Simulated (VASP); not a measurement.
Input of a VASP 6.6.1 run:

File INCAR:

```
SYSTEM = Al
ALGO = Normal
EDIFF = 1E-6
ENCUT = 520
GGA = PE
ISIF = 2
ISMEAR = -1
IVDW = 12
LASPH = .TRUE.
LCHARG = .FALSE.
LREAL = .FALSE.
LWAVE = .FALSE.
NBANDS = 30
NELM = 100
PREC = Accurate
SIGMA = 0.1
```

KPOINTS

```
k-points
0
G
  3 3 1
  0 0 0
```

The input POSCAR:

```
Al
1.0
    5.7275650000      0.0000000000      0.0000000000
    2.8637820000      4.9602170000      0.0000000000
    0.0000000000      0.0000000000     17.6765370000
Al
12
Direct
    0.1666684945      0.1666660955      0.0565721668
    0.6666715499      0.1666660955      0.0565721668
    0.1666709227      0.6666643818      0.0565721668
    0.6666739781      0.6666643818      0.0565721668
   -0.2290292114      0.3081518409      0.1806349287
    0.2406127417      0.2968015311      0.2162357932
   -0.2458453665      0.7785143271      0.2038125454
    0.2319381956      0.8375843234      0.2106012054
   -0.1631564806      0.0385467007      0.3149542243
    0.4583305858     -0.0794118483      0.3422163515
   -0.0247037455      0.4865916148      0.3396253463
    0.4614900660      0.5106833028      0.3764255408
```

Potentials or basis: VASP PAW PBE potentials, release 64 (Al).

The run is started by

```bash
$ cat potpaw_PBE.64/Al/POTCAR > POTCAR
$ mpirun -np 1 vasp_std > vasp.out
```

(1) What does it give for the largest force?

(2) Estimate the dispersion energy per atom.

## Answers

(1) 1.749 eV/Å.

(2) -0.217 eV.

Caveat: the k points lie up to 0.42 Å⁻¹ apart, too coarse for converged energies and pressures of a metal; the atoms stand as in a frame of molecular dynamics; there is no dipole correction, which matters where the two faces differ.

Time and hardware: the PBE+D3(BJ) single point behind this (12 atoms in its input) took 1.9 min of wall time on one MPI rank of Intel Xeon Platinum 8488C (Sapphire Rapids). The host was shared with other jobs, which can slow a run.
